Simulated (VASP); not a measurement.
A run of VASP 6.6.1 is set up as follows.

File INCAR:

```
PREC = Accurate ; ENCUT = 500
EDIFF = 1E-6 ; ISMEAR = 0
SIGMA = 0.1 ; LREAL = False
LASPH = True ; NELM = 120
ALGO = Normal ; ISIF = 2
LWAVE = False ; LCHARG = True
GGA = PE ; LELF = True
LVHAR = True ; NBANDS = 38
GGA_COMPAT = False
```

The input KPOINTS:

```
Automatic mesh
0
Gamma
  3 3 3
```

Contents of POSCAR:

```
SiB2
1.0
    3.1995441766      1.8472576917      4.5157154081
   -3.1995441766      1.8472576917      4.5157154081
    0.0000000000     -3.6945153833      4.5157154081
Si B
5 10
Direct
    0.7332684858      0.7332684858      0.7332684858
    0.3414887419      0.3414887419      0.3414887419
    0.7217481218      0.1879415946      0.7217481218
    0.7217481218      0.7217481218      0.1879415946
    0.1879415946      0.7217481218      0.7217481218
    0.8757397934      0.3328462811      0.8757397934
    0.3328462811      0.8757397934      0.8757397934
    0.8757397934      0.8757397934      0.3328462811
    0.1367206868      0.6604207430      0.1367206868
    0.1367206868      0.1367206868      0.6604207430
    0.6604207430      0.1367206868      0.1367206868
    0.4948203982      0.4948203982      0.4948203982
    0.1808945772      0.1808945772      0.9190073971
    0.9190073971      0.1808945772      0.1808945772
    0.1808945772      0.9190073971      0.1808945772
```

Potentials or basis: VASP PAW PBE potentials, release 64 (Si, B).

The run is started by

```sh
$ cat potpaw_PBE.64/Si/POTCAR potpaw_PBE.64/B/POTCAR > POTCAR
$ mpirun -np 1 vasp_std > vasp.out
```

Estimate the band gap on the k mesh.

zero (bands 25 and 26 overlap by 1.56 eV).

What does it give for the largest force?

0.059 eV/Å.

Predict the pressure.

0.2 GPa.

Stress tensor (GPa, compression positive):
```
0.03 0.00 0.00
0.00 0.03 0.00
0.00 0.00 0.55
```

Caveat: the k points lie up to 0.41 Å⁻¹ apart, too coarse for converged energies and pressures of a metal.

Cost: the PBE single point behind this (15 atoms in its input) took 66 s (wall time) on one MPI rank of Intel Xeon 8481C. The host was shared, so the time is rough.
